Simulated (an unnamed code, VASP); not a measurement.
One calculation of Ge, two programs

```
Ge
1.0
     0.00000    2.11361    2.11361
     2.11361    0.00000    2.11361
     2.11361    2.11361    0.00000
Ge
1
Direct
  0.00000 0.00000 0.00000
```

Alike in both runs: functional r2SCAN; k mesh 10 × 10 × 10; occupations gaussian, width 0.1 eV; no spin polarisation.

The unnamed code relaxed the structure, and its values are those at the end. VASP's run is a single point on that final structure, the one shown.

|  | VASP | unnamed code |
| --- | --- | --- |
| version | VASP 6.6.1 | unnamed code |
| potentials or method | VASP PAW PBE potentials, release 64 (Ge_d) | scalar-relativistic, plane waves, PAW |
| plane-wave cutoff (eV) | 550 | 500 |
| valence electrons in the cell | 14 | 14 |

```csv
,VASP,unnamed code,unnamed code less VASP
gap on the k mesh at the Fermi level (eV),none,none,-
pressure (GPa),0.1,0.1,+0.09
```

VASP's potentials were made for PBE, not for r2SCAN. A gap of «none» marks a metal or a gap that the smearing closes. The functional is the same, so the differences come from potentials, cutoffs and numerics.

How long it took:

|  | unnamed code | VASP |
| --- | --- | --- |
| wall time | 15 s | not given |
| run on | 1 thread | 1 core |
| processor | virtual AMD Turin (Zen 5) | AMD EPYC 7R43 (Zen 3) |
| launch command | `dft run input.yaml --threads 1 --pin off --max-ram 2560MiB --backend cpu --events-out ev --progress --plain --runs-dir out` | `mpirun -np 1 vasp_std > vasp.out` |

Each time is that of a single run on a host shared with other jobs, which can slow it. The unnamed code's time covers its whole relaxation, of 11 steps. The unnamed code was a development build.
